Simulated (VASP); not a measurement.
# FeSi (P2_13) in VASP: single point with PBE

Aim: the single point of FeSi with PBE.

Program: VASP 6.6.1. These are calculated values, not measurements. Logs are shortened: lines on timing, memory, paths and dates and some standing lists are left out, and cuts for length are marked.

### Step 1. The cell of the first run

It takes space group P2_13 (No. 198, cubic). The conventional cell has a = 4.551 Å, b = 4.551 Å, c = 4.551 Å, α = 90.00°, β = 90.00°, γ = 90.00°. Within 3.1 Å of Fe (site symmetry 3) lie 7 Si at 2.32 to 2.55 Å and 6 Fe at 2.79 Å. Si (site symmetry 3) has 7 Fe at 2.32 to 2.55 Å and 6 Si at 2.82 Å within 3.1 Å.

### Step 2. Single point, PBE, collinear spin, antiferromagnetic start

The input, INCAR:

```
SYSTEM = FeSi
PREC     = Accurate       ! precision mode
ENCUT    = 600            ! plane-wave cutoff, eV
EDIFF    = 1E-6           ! SCF threshold, eV
ISMEAR   = -1             ! smearing method
SIGMA    = 0.05           ! smearing width, eV
LREAL    = .False.        ! projectors in reciprocal space
LASPH    = .True.         ! aspherical terms in the spheres
NELM     = 200            ! most SCF steps
ALGO     = Normal         ! electronic algorithm
ISIF     = 2              ! what is computed and relaxed
LWAVE    = .False.        ! write WAVECAR
LCHARG   = .True.         ! write CHGCAR
ISPIN    = 2              ! spin polarisation
MAGMOM   = 4 4 -4 -4 0 0 0 0 ! initial moments
LORBIT   = 11             ! projections on sites
LMAXMIX  = 4              ! l up to which the mixer works
GGA      = PE             ! functional
LELF     = .True.         ! ELF
LVHAR    = .True.       
NBANDS   = 38             ! bands
ISYM     = 0            
GGA_COMPAT= .False.
```

The input, KPOINTS:

```
Automatic mesh
0
Gamma
  5 5 5
  0 0 0
```

The input, POSCAR:

```
FeSi
1.0
    4.5507000000      0.0000000000      0.0000000000
    0.0000000000      4.5507000000      0.0000000000
    0.0000000000      0.0000000000      4.5507000000
Fe Si
4 4
Direct
    0.1365200000      0.1365200000      0.1365200000
    0.3634800000      0.8634800000      0.6365200000
    0.6365200000      0.3634800000      0.8634800000
    0.8634800000      0.6365200000      0.3634800000
    0.8424000000      0.8424000000      0.8424000000
    0.6576000000      0.1576000000      0.3424000000
    0.3424000000      0.6576000000      0.1576000000
    0.1576000000      0.3424000000      0.6576000000
```

Potentials or basis: VASP PAW PBE potentials, release 64 (Fe, Si).

Run with:

```sh
$ cat potpaw_PBE.64/Fe/POTCAR potpaw_PBE.64/Si/POTCAR > POTCAR
$ mpirun -np 1 vasp_std > vasp.out
```

OUTCAR:

```text
SYSTEM = FeSi
   PREC = Accurate
   ENCUT = 600
   EDIFF = 1E-6
   ISMEAR = -1
   LREAL = .False.
   LASPH = .True.
   NELM = 200
   ISIF = 2
   ISPIN = 2
   LORBIT = 11
   GGA = PE
   ISYM = 0

 ion  position               nearest neighbor table
   1  0.137  0.137  0.137-   5 2.32   6 2.37   7 2.37   8 2.37   7 2.55   8 2.55   6 2.55   3 2.79
                             4 2.79   2 2.79   2 2.79   4 2.79   3 2.79
   2  0.363  0.863  0.637-   6 2.32   5 2.37   7 2.37   8 2.37   7 2.55   8 2.55   5 2.55   1 2.79
                             1 2.79   3 2.79   3 2.79   4 2.79   4 2.79
   3  0.637  0.363  0.863-   7 2.32   6 2.37   5 2.37   8 2.37   8 2.55   6 2.55   5 2.55   1 2.79
                             4 2.79   2 2.79   2 2.79   4 2.79   1 2.79
   4  0.863  0.637  0.363-   8 2.32   6 2.37   7 2.37   5 2.37   6 2.55   5 2.55   7 2.55   1 2.79
                             3 2.79   2 2.79   1 2.79   2 2.79   3 2.79
   5  0.842  0.842  0.842-   1 2.32   2 2.37   3 2.37   4 2.37   3 2.55   4 2.55   2 2.55   6 2.82
                             7 2.82   8 2.82   6 2.82   8 2.82   7 2.82
   6  0.658  0.158  0.342-   2 2.32   1 2.37   3 2.37   4 2.37   3 2.55   4 2.55   1 2.55   8 2.82
                             5 2.82   5 2.82   7 2.82   7 2.82   8 2.82
   7  0.342  0.658  0.158-   3 2.32   2 2.37   1 2.37   4 2.37   4 2.55   2 2.55   1 2.55   8 2.82
                             5 2.82   8 2.82   6 2.82   6 2.82   5 2.82
   8  0.158  0.342  0.658-   4 2.32   2 2.37   3 2.37   1 2.37   2 2.55   1 2.55   3 2.55   7 2.82
                             5 2.82   7 2.82   5 2.82   6 2.82   6 2.82

IMPORTANT INFORMATION: All symmetrisations will be switched off!
NOSYMM: (Re-)initialisation of all symmetry stuff for point group C_1.

----------------------------------------------------------------------------------------

                                     Primitive cell

  volume of cell :      94.2399

  direct lattice vectors                    reciprocal lattice vectors
     4.550700000  0.000000000  0.000000000     0.219746413  0.000000000  0.000000000
     0.000000000  4.550700000  0.000000000     0.000000000  0.219746413  0.000000000
     0.000000000  0.000000000  4.550700000     0.000000000  0.000000000  0.219746413

  length of vectors
     4.550700000  4.550700000  4.550700000     0.219746413  0.219746413  0.219746413

  position of ions in fractional coordinates (direct lattice)
     0.136520000  0.136520000  0.136520000
     0.363480000  0.863480000  0.636520000
     0.636520000  0.363480000  0.863480000
     0.863480000  0.636520000  0.363480000
     0.842400000  0.842400000  0.842400000
     0.657600000  0.157600000  0.342400000
     0.342400000  0.657600000  0.157600000
     0.157600000  0.342400000  0.657600000

  ion indices of the primitive-cell ions
   primitive index   ion index
                 1           1
                 2           2
                 3           3
                 4           4
                 5           5
                 6           6
                 7           7
                 8           8

----------------------------------------------------------------------------------------

 KPOINTS: Automatic mesh

Automatic generation of k-mesh.
 Grid dimensions read from file:
 generate k-points for:    5    5    5

 Generating k-lattice:

  Cartesian coordinates                     Fractional coordinates (reciprocal lattice)
     0.043949283  0.000000000  0.000000000     0.200000000  0.000000000  0.000000000
     0.000000000  0.043949283  0.000000000     0.000000000  0.200000000  0.000000000
     0.000000000  0.000000000  0.043949283     0.000000000  0.000000000  0.200000000

  Length of vectors
     0.043949283  0.043949283  0.043949283

  Shift w.r.t. Gamma in fractional coordinates (k-lattice)
     0.000000000  0.000000000  0.000000000

 Subroutine IBZKPT returns following result:
 ===========================================

 Found     63 irreducible k-points:

 Following reciprocal coordinates:
            Coordinates               Weight
  0.000000  0.000000  0.000000      1.000000
  0.200000  0.000000  0.000000      2.000000
  0.000000  0.200000  0.000000      2.000000
  0.000000  0.000000  0.200000      2.000000
  0.400000  0.000000  0.000000      2.000000
  0.000000  0.400000  0.000000      2.000000
[... 16 lines left out ...]
  0.000000 -0.200000  0.400000      2.000000
  0.400000 -0.200000  0.000000      2.000000
 [... further k-points ...]
   k-points           NKPTS =     63   k-points in BZ     NKDIM =     63   number of bands    NBANDS=     38
   number of dos      NEDOS =    301   number of ions     NIONS =      8
   total plane-waves  NPLWV =  46656
   dimension x,y,z NGX =    36 NGY =   36 NGZ =   36
   dimension x,y,z NGXF=    72 NGYF=   72 NGZF=   72
   ions per type =               4   4
   NGX,Y,Z   is equivalent  to a cutoff of  13.15, 13.15, 13.15 a.u.
   NGXF,Y,Z  is equivalent  to a cutoff of  26.30, 26.30, 26.30 a.u.
 SYSTEM =  FeSi
   PREC   = accura    normal or accurate (medium, high low for compatibility)
   ISTART =      0    job   : 0-new  1-cont  2-samecut
   ICHARG =      2    charge: 1-file 2-atom 10-const
   ISPIN  =      2    spin polarized calculation?
   LNONCOLLINEAR =      F non collinear calculations
   LSORBIT =      F    spin-orbit coupling
   LASPH  =      T    aspherical Exc in radial PAW
   ENCUT  =  600.0 eV  44.10 Ry    6.64 a.u.   9.09  9.09  9.09*2*pi/ulx,y,z
   NELM   =    200;   NELMIN=  2; NELMDL= -5     # of ELM steps
   EDIFF  = 0.1E-05   stopping-criterion for ELM
   LREAL  =      F    real-space projection
   EDIFFG = 0.1E-04   stopping-criterion for IOM
   NSW    =      0    number of steps for IOM
   IBRION =     -1    ionic relax: 0-MD 1-quasi-New 2-CG
   NFREE  =      0    steps in history (QN), initial steepest desc. (CG)
   ISIF   =      2    stress and relaxation
   ISYM   =      0    0-nonsym 1-usesym 2-fastsym
   POTIM  = 0.5000    time-step for ionic-motion
   TEBEG  =    0.0;   TEEND  =   0.0 temperature during run
   PSTRESS=    0.0 pullay stress
   NELECT =      48.0000    total number of electrons
   NUPDOWN=      -1.0000    fix difference up-down
   EMIN   =  10.00;   EMAX   =-10.00  energy-range for DOS
   EFERMI =   0.00;   METHOD = LEGACY
   ISMEAR =    -1;   SIGMA  =   0.05  broadening in eV -4-tet -1-fermi 0-gaus
   EFERMI_NEDOS =   21; number of points for ismear=-14 and -15
   IALGO  =     38    algorithm
   IMIX   =      4    mixing-type and parameters
     AMIX     =   0.40;   BMIX     =  1.00
     AMIX_MAG =   1.60;   BMIX_MAG =  1.00
  volume/ion in A,a.u.               =      11.78        79.50
  Fermi-wavevector in a.u.,A,eV,Ry     =   1.307406  2.470639 23.256570  1.709310
  Thomas-Fermi vector in A             =   2.438142
   LORBIT       =     11    0 simple, 1 ext, 2 COOP (PROOUT), +10 PAW based schemes
   GGA     = PE    functional components
   LHFCALC =     F    Hartree Fock is set to
   AEXX    =    0.0000 exact exchange contribution
   IVDW    =     0    specifies the selected vdW correction
   LEPSILON=     F    determine dielectric tensor
   LRPA    =     F    only Hartree local field effects (RPA)
 spin polarized calculation
  energy-cutoff  :      600.00
  volume of cell :       94.24
 maximum number of plane-waves:      3153
   NGX = 19   NGY = 19   NGZ = 19

 number of electron      47.9999995 magnetization       0.0007344

 number of electron      47.9999995 magnetization      -0.0001815

 Free energy of the ion-electron system (eV)
  ---------------------------------------------------
  ext. energy  EPLUGINS =         0.00000000
  ---------------------------------------------------
  free energy    TOTEN  =       -58.50661400 eV

  energy without entropy =      -58.45829723  energy(sigma->0) =      -58.48245561

 E-fermi :   8.9484     XC(G=0): -12.4634

 val. band max:        8.8708229207   @ k =   0.2000   0.2000   0.0000
 cond. band min:       9.0261817748   @ k =   0.4000   0.2000   0.0000
 fundamental gap:      0.1553588541
 Fermi energy:         8.9483509509

 spin component 1

 k-point     1 :       0.0000    0.0000    0.0000
  band No.  band energies     occupation
      1      -3.8568      1.00000
      2       1.2618      1.00000
      3       1.2618      1.00000
      4       1.2618      1.00000
      5       4.0942      1.00000
      6       4.0942      1.00000
[... 28 lines left out ...]
     35      12.8517      0.00000
     36      14.1961      0.00000

 k-point     2 :       0.2000    0.0000    0.0000
  band No.  band energies     occupation
      1      -3.5769      1.00000
      2      -0.0081      1.00000
      3       1.4343      1.00000
      4       2.0777      1.00000
      5       3.4974      1.00000
      6       4.2523      1.00000
[... 28 lines left out ...]
     35      13.4740      0.00000
     36      14.5198      0.00000
[... 817 lines left out ...]
     35      13.4911      0.00000
     36      15.1821      0.00000

 k-point    24 :       0.4000   -0.2000    0.0000
  band No.  band energies     occupation
      1      -2.4998      1.00000
      2      -1.2813      1.00000
      3       1.1220      1.00000
      4       1.9635      1.00000
      5       3.6629      1.00000
      6       3.9095      1.00000
[... 28 lines left out ...]
     35      13.3426      0.00000
     36      15.0257      0.00000

 [... further k-points ...]

 spin component 2

 k-point     1 :       0.0000    0.0000    0.0000
  band No.  band energies     occupation
      1      -3.8568      1.00000
      2       1.2618      1.00000
      3       1.2618      1.00000
      4       1.2618      1.00000
      5       4.0942      1.00000
      6       4.0942      1.00000
[... 28 lines left out ...]
     35      12.8517      0.00000
     36      14.1961      0.00000

 k-point     2 :       0.2000    0.0000    0.0000
  band No.  band energies     occupation
      1      -3.5769      1.00000
      2      -0.0081      1.00000
      3       1.4343      1.00000
      4       2.0777      1.00000
      5       3.4974      1.00000
      6       4.2523      1.00000
[... 28 lines left out ...]
     35      13.4740      0.00000
     36      14.5198      0.00000
[... 817 lines left out ...]
     35      13.4911      0.00000
     36      15.1821      0.00000

 k-point    24 :       0.4000   -0.2000    0.0000
  band No.  band energies     occupation
      1      -2.4998      1.00000
      2      -1.2813      1.00000
      3       1.1220      1.00000
      4       1.9635      1.00000
      5       3.6629      1.00000
      6       3.9095      1.00000
[... 28 lines left out ...]
     35      13.3426      0.00000
     36      15.0257      0.00000

 [... further k-points ...]

 [bands above 36 left out]

------------------------ aborting loop because EDIFF is reached ----------------------------------------

  FORCE on cell =-STRESS in cart. coord.  units (eV):
  Direction    XX          YY          ZZ          XY          YZ          ZX
  --------------------------------------------------------------------------------------
  -------------------------------------------------------------------------------------
  Total       -7.9960517     -7.9960534     -7.9961828     -0.0000365     -0.0000354     -0.0000150
  in kB     -135.9413431   -135.9413730   -135.9435717     -0.0006208     -0.0006020     -0.0002548
  external PRESSURE =    -135.9420959 kB  Pullay stress =       0.0000000 kB

 VOLUME and BASIS-vectors are now :
 -----------------------------------------------------------------------------
  energy-cutoff  :      600.00
  volume of cell :       94.24
      direct lattice vectors                 reciprocal lattice vectors
     4.550700000  0.000000000  0.000000000     0.219746413  0.000000000  0.000000000
     0.000000000  4.550700000  0.000000000     0.000000000  0.219746413  0.000000000
     0.000000000  0.000000000  4.550700000     0.000000000  0.000000000  0.219746413

 POSITION                                       TOTAL-FORCE (eV/Angst)
 -----------------------------------------------------------------------------------
      0.62126      0.62126      0.62126        -0.125794     -0.125807     -0.125807
      1.65409      3.92944      2.89661         0.125794      0.125807     -0.125805
      2.89661      1.65409      3.92944        -0.125791      0.125807      0.125800
      3.92944      2.89661      1.65409         0.125789     -0.125809      0.125807
      3.83351      3.83351      3.83351        -0.147119     -0.147137     -0.147126
      2.99254      0.71719      1.55816         0.147129      0.147144     -0.147137
      1.55816      2.99254      0.71719        -0.147129      0.147150      0.147130
      0.71719      1.55816      2.99254         0.147122     -0.147155      0.147139
 -----------------------------------------------------------------------------------
    total drift:                                0.000011      0.000003      0.000003

  FREE ENERGIE OF THE ION-ELECTRON SYSTEM (eV)
  ---------------------------------------------------
  free  energy   TOTEN  =       -58.5066139987 eV

  energy  without entropy=      -58.4582972295  energy(sigma->0) =      -58.48245561

 total charge

# of ion       s       p       d       tot
------------------------------------------
    1        0.409   0.573   6.493   7.476
    2        0.409   0.573   6.493   7.476
    3        0.409   0.573   6.493   7.476
    4        0.409   0.573   6.493   7.476
    5        0.735   0.855   0.000   1.590
    6        0.735   0.855   0.000   1.590
    7        0.735   0.855   0.000   1.590
    8        0.735   0.855   0.000   1.590
--------------------------------------------------
tot          4.579   5.712  25.972  36.263

 magnetization (x)

# of ion       s       p       d       tot
------------------------------------------
    1       -0.000  -0.000  -0.000  -0.000
    2       -0.000  -0.000  -0.000  -0.000
    3        0.000   0.000   0.000   0.000
    4       -0.000   0.000   0.000   0.000
    5        0.000   0.000   0.000   0.000
    6        0.000   0.000   0.000   0.000
    7       -0.000   0.000   0.000   0.000
    8       -0.000   0.000   0.000   0.000
--------------------------------------------------
tot          0.000   0.000  -0.000  -0.000
```

It took 22 min on 1 thread of Intel Xeon 8259CL, shared host; peak memory 0.49 GiB.

Results:

* Free energy: -58.5066 eV
* Pressure: -13.6 GPa
* Largest force: 0.255 eV/Å
* Band gap on the k mesh: 0.16 eV (least direct gap 0.21 eV)
* Net moment: 0.00 μB per cell
* Valence electrons inside the program's atomic spheres: Fe 7.48; Si 1.59

Forces on the atoms (eV/Å):
```
Fe  -0.126 -0.126 -0.126
Fe   0.126  0.126 -0.126
Fe  -0.126  0.126  0.126
Fe   0.126 -0.126  0.126
Si  -0.147 -0.147 -0.147
Si   0.147  0.147 -0.147
Si  -0.147  0.147  0.147
Si   0.147 -0.147  0.147
```

Caveat: the cell stands under tension; the moments typed at the start vanished in this run; an odd mesh through Γ misses points on the zone boundary, where band edges can lie.
